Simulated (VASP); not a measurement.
# AlN (P6_3mc) in VASP: single point with PBE

Aim: the single point of AlN with PBE.

All numbers are computed with VASP 6.6.1; they aren't measurements. Logs are shortened: lines on timing, memory, paths and dates and some standing lists are left out, and cuts for length are marked.

**1. The cell of the first run**

It takes space group P6_3mc (No. 186, hexagonal). The conventional cell has a = 3.130 Å, b = 3.130 Å, c = 5.017 Å, α = 90.00°, β = 90.00°, γ = 120.00°. Al (site symmetry 3m) has 4 N at 1.90 to 1.91 Å within 2.5 Å. N (site symmetry 3m) has 4 Al at 1.90 to 1.91 Å within 2.5 Å.

**2. Single point, PBE**

Input file INCAR:

```
PREC = Accurate
ENCUT = 700
EDIFF = 1E-6
ISMEAR = 0
SIGMA = 0.01
LREAL = Auto
LASPH = T
NELM = 120
ALGO = Normal
ISIF = 2
LWAVE = F
LCHARG = T
GGA = PE
LELF = T
LVHAR = T
NBANDS = 86
GGA_COMPAT = F
ISYM = -1
```

Input file KPOINTS:

```
explicit points
1
Reciprocal
  0.25000000   0.25000000   0.25000000 1
```

Input file POSCAR:

```
AlN
1.0
    6.2595139128      0.0000000578      0.0000000000
   -3.1297570064      5.4208980350      0.0000000000
    0.0000000000      0.0000000000     10.0348065929
Al N
16 16
Direct
    0.3333333334      0.1666666666      0.2496176869
    0.1666666666      0.3333333334      0.4996176869
    0.3333333334      0.1666666666      0.7496176869
    0.1666666666      0.3333333334      0.9996176869
    0.3333333334      0.6666666666      0.2496176869
    0.1666666666      0.8333333333      0.4996176869
    0.3333333334      0.6666666666      0.7496176869
    0.1666666666      0.8333333333      0.9996176869
    0.8333333333      0.1666666666      0.2496176869
    0.6666666666      0.3333333334      0.4996176869
    0.8333333333      0.1666666666      0.7496176869
    0.6666666666      0.3333333334      0.9996176869
    0.8333333333      0.6666666666      0.2496176869
    0.6666666666      0.8333333333      0.4996176869
    0.8333333333      0.6666666666      0.7496176869
    0.6666666666      0.8333333333      0.9996176869
    0.3333333334      0.1666666666      0.4403823131
    0.1666666666      0.3333333334      0.1903823131
    0.3333333334      0.1666666666      0.9403823131
    0.1666666666      0.3333333334      0.6903823131
    0.3333333334      0.6666666666      0.4403823131
    0.1666666666      0.8333333333      0.1903823131
    0.3333333334      0.6666666666      0.9403823131
    0.1666666666      0.8333333333      0.6903823131
    0.8333333333      0.1666666666      0.4403823131
    0.6666666666      0.3333333334      0.1903823131
    0.8333333333      0.1666666666      0.9403823131
    0.6666666666      0.3333333334      0.6903823131
    0.8333333333      0.6666666666      0.4403823131
    0.6666666666      0.8333333333      0.1903823131
    0.8333333333      0.6666666666      0.9403823131
    0.6666666666      0.8333333333      0.6903823131
```

Potentials or basis: VASP PAW PBE potentials, release 64 (Al, N).

Started as:

```
$ cat potpaw_PBE.64/Al/POTCAR potpaw_PBE.64/N/POTCAR > POTCAR
$ mpirun -np 1 vasp_std > vasp.out
```

OUTCAR:

```text
PREC = Accurate
   ENCUT = 700
   EDIFF = 1E-6
   ISMEAR = 0
   LREAL = Auto
   LASPH = T
   NELM = 120
   ISIF = 2
   GGA = PE
   ISYM = -1

 ion  position               nearest neighbor table
   1  0.333  0.167  0.250-  26 1.90  22 1.90  18 1.90  17 1.91  10 3.09  12 3.09   6 3.09   8 3.09
                             2 3.09   4 3.09   9 3.13  13 3.13   5 3.13   5 3.13  13 3.13   9 3.13
   2  0.167  0.333  0.500-  21 1.90  25 1.90  17 1.90  20 1.91   5 3.09   7 3.09   9 3.09  11 3.09
                             1 3.09   3 3.09   6 3.13  14 3.13  10 3.13  10 3.13  14 3.13   6 3.13
   3  0.333  0.167  0.750-  28 1.90  24 1.90  20 1.90  19 1.91  10 3.09  12 3.09   6 3.09   8 3.09
                             2 3.09   4 3.09  11 3.13  15 3.13   7 3.13   7 3.13  15 3.13  11 3.13
   4  0.167  0.333  1.000-  23 1.90  27 1.90  19 1.90  18 1.91   5 3.09   7 3.09   9 3.09  11 3.09
                             1 3.09   3 3.09   8 3.13  16 3.13  12 3.13  12 3.13  16 3.13   8 3.13
   5  0.333  0.667  0.250-  30 1.90  18 1.90  22 1.90  21 1.91  14 3.09  16 3.09   2 3.09   4 3.09
                             6 3.09   8 3.09  13 3.13   9 3.13   1 3.13   1 3.13   9 3.13  13 3.13
   6  0.167  0.833  0.500-  29 1.90  17 1.90  21 1.90  24 1.91  13 3.09  15 3.09   1 3.09   3 3.09
                             5 3.09   7 3.09   2 3.13  10 3.13  14 3.13  14 3.13  10 3.13   2 3.13
   7  0.333  0.667  0.750-  32 1.90  20 1.90  24 1.90  23 1.91  14 3.09  16 3.09   2 3.09   4 3.09
                             6 3.09   8 3.09  15 3.13  11 3.13   3 3.13   3 3.13  11 3.13  15 3.13
   8  0.167  0.833  1.000-  31 1.90  19 1.90  23 1.90  22 1.91  13 3.09  15 3.09   1 3.09   3 3.09
                             5 3.09   7 3.09   4 3.13  12 3.13  16 3.13  16 3.13  12 3.13   4 3.13
   9  0.833  0.167  0.250-  18 1.90  30 1.90  26 1.90  25 1.91   2 3.09   4 3.09  14 3.09  16 3.09
                            10 3.09  12 3.09   1 3.13   5 3.13  13 3.13  13 3.13   5 3.13   1 3.13
  10  0.667  0.333  0.500-  17 1.90  29 1.90  25 1.90  28 1.91   1 3.09   3 3.09  13 3.09  15 3.09
                             9 3.09  11 3.09  14 3.13   6 3.13   2 3.13   2 3.13   6 3.13  14 3.13
  11  0.833  0.167  0.750-  20 1.90  32 1.90  28 1.90  27 1.91   2 3.09   4 3.09  14 3.09  16 3.09
                            10 3.09  12 3.09   3 3.13   7 3.13  15 3.13  15 3.13   7 3.13   3 3.13
  12  0.667  0.333  1.000-  19 1.90  31 1.90  27 1.90  26 1.91   1 3.09   3 3.09  13 3.09  15 3.09
                             9 3.09  11 3.09  16 3.13   8 3.13   4 3.13   4 3.13   8 3.13  16 3.13
  13  0.833  0.667  0.250-  26 1.90  22 1.90  30 1.90  29 1.91  10 3.09  12 3.09   6 3.09   8 3.09
                            14 3.09  16 3.09   5 3.13   1 3.13   9 3.13   9 3.13   1 3.13   5 3.13
  14  0.667  0.833  0.500-  21 1.90  25 1.90  29 1.90  32 1.91   5 3.09   7 3.09   9 3.09  11 3.09
                            13 3.09  15 3.09  10 3.13   2 3.13   6 3.13   6 3.13   2 3.13  10 3.13
  15  0.833  0.667  0.750-  28 1.90  24 1.90  32 1.90  31 1.91  10 3.09  12 3.09   6 3.09   8 3.09
                            14 3.09  16 3.09   7 3.13   3 3.13  11 3.13  11 3.13   3 3.13   7 3.13
  16  0.667  0.833  1.000-  23 1.90  27 1.90  31 1.90  30 1.91   5 3.09   7 3.09   9 3.09  11 3.09
                            13 3.09  15 3.09  12 3.13   4 3.13   8 3.13   8 3.13   4 3.13  12 3.13
  17  0.333  0.167  0.440-  10 1.90   6 1.90   2 1.90   1 1.91
  18  0.167  0.333  0.190-   5 1.90   9 1.90   1 1.90   4 1.91
  19  0.333  0.167  0.940-  12 1.90   8 1.90   4 1.90   3 1.91
  20  0.167  0.333  0.690-   7 1.90  11 1.90   3 1.90   2 1.91
  21  0.333  0.667  0.440-  14 1.90   2 1.90   6 1.90   5 1.91
  22  0.167  0.833  0.190-  13 1.90   1 1.90   5 1.90   8 1.91
[... 8 lines left out ...]
  31  0.833  0.667  0.940-  12 1.90   8 1.90  16 1.90  15 1.91
  32  0.667  0.833  0.690-   7 1.90  11 1.90  15 1.90  14 1.91

IMPORTANT INFORMATION: All symmetrisations will be switched off!
NOSYMM: (Re-)initialisation of all symmetry stuff for point group C_1.

----------------------------------------------------------------------------------------

                                     Primitive cell

  volume of cell :     340.5029

  direct lattice vectors                    reciprocal lattice vectors
     6.259513913  0.000000058  0.000000000     0.159756813  0.092235641  0.000000000
    -3.129757006  5.420898035  0.000000000    -0.000000002  0.184471279  0.000000000
     0.000000000  0.000000000 10.034806593     0.000000000  0.000000000  0.099653141

  length of vectors
     6.259513913  6.259513913 10.034806593     0.184471279  0.184471279  0.099653141

  position of ions in fractional coordinates (direct lattice)
     0.333333333  0.166666667  0.249617687
     0.166666667  0.333333333  0.499617687
     0.333333333  0.166666667  0.749617687
     0.166666667  0.333333333  0.999617687
     0.333333333  0.666666667  0.249617687
     0.166666667  0.833333333  0.499617687
[... 24 lines left out ...]
     0.833333333  0.666666667  0.940382313
     0.666666667  0.833333333  0.690382313

  ion indices of the primitive-cell ions
   primitive index   ion index
                 1           1
                 2           2
                 3           3
                 4           4
                 5           5
                 6           6
[... 24 lines left out ...]
                31          31
                32          32

----------------------------------------------------------------------------------------

 KPOINTS: explicit points

Read explicit list of k-points.

 Found      1 k-points:

 Following reciprocal coordinates:
            Coordinates               Weight
  0.250000  0.250000  0.250000      1.000000
   k-points           NKPTS =      1   k-points in BZ     NKDIM =      1   number of bands    NBANDS=     86
   number of dos      NEDOS =    301   number of ions     NIONS =     32
   total plane-waves  NPLWV = 262440
   dimension x,y,z NGX =    54 NGY =   54 NGZ =   90
   dimension x,y,z NGXF=   108 NGYF=  108 NGZF=  180
   ions per type =              16  16
   NGX,Y,Z   is equivalent  to a cutoff of  14.34, 14.34, 14.91 a.u.
   NGXF,Y,Z  is equivalent  to a cutoff of  28.68, 28.68, 29.82 a.u.
 SYSTEM =  unknown system
   PREC   = accura    normal or accurate (medium, high low for compatibility)
   ISTART =      0    job   : 0-new  1-cont  2-samecut
   ICHARG =      2    charge: 1-file 2-atom 10-const
   ISPIN  =      1    spin polarized calculation?
   LNONCOLLINEAR =      F non collinear calculations
   LSORBIT =      F    spin-orbit coupling
   LASPH  =      T    aspherical Exc in radial PAW
   ENCUT  =  700.0 eV  51.45 Ry    7.17 a.u.  13.50 13.50 21.65*2*pi/ulx,y,z
   NELM   =    120;   NELMIN=  2; NELMDL= -5     # of ELM steps
   EDIFF  = 0.1E-05   stopping-criterion for ELM
   LREAL  =      T    real-space projection
   EDIFFG = 0.1E-04   stopping-criterion for IOM
   NSW    =      0    number of steps for IOM
   IBRION =     -1    ionic relax: 0-MD 1-quasi-New 2-CG
   NFREE  =      0    steps in history (QN), initial steepest desc. (CG)
   ISIF   =      2    stress and relaxation
   ISYM   =     -1    0-nonsym 1-usesym 2-fastsym
   POTIM  = 0.5000    time-step for ionic-motion
   TEBEG  =    0.0;   TEEND  =   0.0 temperature during run
   PSTRESS=    0.0 pullay stress
   NELECT =     128.0000    total number of electrons
   NUPDOWN=      -1.0000    fix difference up-down
   EMIN   =  10.00;   EMAX   =-10.00  energy-range for DOS
   EFERMI =   0.00;   METHOD = LEGACY
   ISMEAR =     0;   SIGMA  =   0.01  broadening in eV -4-tet -1-fermi 0-gaus
   EFERMI_NEDOS =   21; number of points for ismear=-14 and -15
   IALGO  =     38    algorithm
   IMIX   =      4    mixing-type and parameters
     AMIX     =   0.40;   BMIX     =  1.00
     AMIX_MAG =   1.60;   BMIX_MAG =  1.00
  volume/ion in A,a.u.               =      10.64        71.81
  Fermi-wavevector in a.u.,A,eV,Ry     =   1.181511  2.232733 18.993310  1.395969
  Thomas-Fermi vector in A             =   2.317783
   LORBIT       =      0    0 simple, 1 ext, 2 COOP (PROOUT), +10 PAW based schemes
   GGA     = PE    functional components
   LHFCALC =     F    Hartree Fock is set to
   AEXX    =    0.0000 exact exchange contribution
   IVDW    =     0    specifies the selected vdW correction
   LEPSILON=     F    determine dielectric tensor
   LRPA    =     F    only Hartree local field effects (RPA)
 non-spin polarized calculation
 Gauss-broadening in eV      SIGMA  =   0.01
  energy-cutoff  :      700.00
  volume of cell :      340.50
 maximum number of plane-waves:     14310
 NGX is ok and might be reduce to    54

 number of electron     128.0000012 magnetization

 Free energy of the ion-electron system (eV)
  ---------------------------------------------------
  ext. energy  EPLUGINS =         0.00000000
  ---------------------------------------------------
  free energy    TOTEN  =      -241.40605508 eV

  energy without entropy =     -241.40605508  energy(sigma->0) =     -241.40605508

 E-fermi :   5.6598     XC(G=0): -10.8434

 val. band max:        5.5733466767   @ k =   0.2500   0.2500   0.2500
 cond. band min:      11.3324477647   @ k =   0.2500   0.2500   0.2500
 fundamental gap:      5.7591010879
 Fermi energy:         5.6597515699

 k-point     1 :       0.2500    0.2500    0.2500
  band No.  band energies     occupation
      1      -8.5418      2.00000
      2      -8.1371      2.00000
      3      -7.9112      2.00000
      4      -7.9112      2.00000
      5      -7.5758      2.00000
      6      -7.5758      2.00000
[... 68 lines left out ...]
     75      12.9920      0.00000
     76      12.9921      0.00000
 [bands above 76 left out]

------------------------ aborting loop because EDIFF is reached ----------------------------------------

  FORCE on cell =-STRESS in cart. coord.  units (eV):
  Direction    XX          YY          ZZ          XY          YZ          ZX
  --------------------------------------------------------------------------------------
  -------------------------------------------------------------------------------------
  Total       -0.1735113     -8.1573866      3.5060351     -6.9142233      0.2674978      0.1548154
  in kB       -0.8164271    -38.3831638     16.4970384    -32.5336752      1.2586644      0.7284570
  external PRESSURE =      -7.5675175 kB  Pullay stress =       0.0000000 kB

 VOLUME and BASIS-vectors are now :
 -----------------------------------------------------------------------------
  energy-cutoff  :      700.00
  volume of cell :      340.50
      direct lattice vectors                 reciprocal lattice vectors
     6.259513913  0.000000058  0.000000000     0.159756813  0.092235641  0.000000000
    -3.129757006  5.420898035  0.000000000    -0.000000002  0.184471279  0.000000000
     0.000000000  0.000000000 10.034806593     0.000000000  0.000000000  0.099653141

 POSITION                                       TOTAL-FORCE (eV/Angst)
 -----------------------------------------------------------------------------------
      1.56488      0.90348      2.50487        -0.118112      0.070007      0.103003
     -0.00000      1.80697      5.01357         0.119700     -0.067332      0.109461
      1.56488      0.90348      7.52227        -0.118151      0.069963      0.102986
     -0.00000      1.80697     10.03097         0.119675     -0.067338      0.109403
     -0.00000      3.61393      2.50487        -0.118101      0.069996      0.102947
     -1.56488      4.51742      5.01357         0.119629     -0.067285      0.109451
[... 24 lines left out ...]
      3.12976      3.61393      9.43655        -0.179827      0.102022     -0.104855
      1.56488      4.51742      6.92785         0.178252     -0.104720     -0.107525
 -----------------------------------------------------------------------------------
    total drift:                                0.000302     -0.000189      0.055130

  FREE ENERGIE OF THE ION-ELECTRON SYSTEM (eV)
  ---------------------------------------------------
  free  energy   TOTEN  =      -241.4060550772 eV

  energy  without entropy=     -241.4060550772  energy(sigma->0) =     -241.40605508
```

Run time: 4.1 min. Hardware: 1 thread of Intel Xeon 8259CL, shared host; peak memory 0.55 GiB.

Results:

```yaml
Free_energy: -241.4061 eV
Pressure: -0.8 GPa
Largest_force: 0.233 eV/Å
Band_gap_on_the_k_mesh: 5.76 eV
```

Forces on the atoms (eV/Å):
```
Al  -0.118  0.070  0.103
Al   0.120 -0.067  0.109
Al  -0.118  0.070  0.103
Al   0.120 -0.067  0.109
Al  -0.118  0.070  0.103
Al   0.120 -0.067  0.109
Al  -0.118  0.070  0.103
Al   0.120 -0.067  0.109
Al  -0.118  0.070  0.103
Al   0.120 -0.067  0.109
Al  -0.118  0.070  0.103
Al   0.120 -0.067  0.109
Al  -0.118  0.070  0.103
Al   0.120 -0.067  0.109
Al  -0.118  0.070  0.103
Al   0.120 -0.067  0.109
N   -0.180  0.102 -0.105
N    0.178 -0.105 -0.108
N   -0.180  0.102 -0.105
N    0.178 -0.105 -0.108
N   -0.180  0.102 -0.105
N    0.178 -0.105 -0.108
N   -0.180  0.102 -0.105
N    0.178 -0.105 -0.108
N   -0.180  0.102 -0.105
N    0.178 -0.105 -0.108
N   -0.180  0.102 -0.105
N    0.178 -0.105 -0.108
N   -0.180  0.102 -0.105
N    0.178 -0.105 -0.108
N   -0.180  0.102 -0.105
N    0.178 -0.105 -0.108
```

Caveat: the stress differs along the axes, from -4 to 2 GPa; a shifted mesh leaves out Γ, where band edges can lie. A k mesh can miss the band edges.
